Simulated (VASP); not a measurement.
A run of VASP 6.6.1:

File INCAR:

```
SYSTEM = C
PREC = Accurate ; ENCUT = 600
EDIFF = 1E-6 ; ISMEAR = 0
SIGMA = 0.1 ; LREAL = .False.
LASPH = .True. ; NELM = 120
ALGO = Normal ; ISIF = 2
LWAVE = .False. ; LCHARG = .False.
GGA = PE ; IVDW = 12
NBANDS = 11 ; GGA_COMPAT = .False.
```

KPOINTS

```
regular mesh
0
Gamma
  9 9 9
  0 0 0
```

File POSCAR:

```
C
1.0
    1.2325346960      0.7116042385      3.3223172553
   -1.2325346960      0.7116042385      3.3223172553
    0.0000000000     -1.4232084770      3.3223172553
C
2
Direct
    0.1665469491      0.1665469491      0.1665469491
    0.8334530509      0.8334530509      0.8334530509
```

Potentials or basis: VASP PAW PBE potentials, release 64 (C).

Command:

```sh
$ cat potpaw_PBE.64/C/POTCAR > POTCAR
$ mpirun -np 1 vasp_std > vasp.out
```

Hardware: 1 thread of AMD EPYC 7R13 Processor (Zen 3) (shared host).

Task: How long does it take, and how much memory?

Result: It took 21 s on 1 thread of AMD EPYC 7R13 Processor (Zen 3), with other jobs on the host, peak memory 0.15 GiB. Counts: scf iterations 11, k points 85.
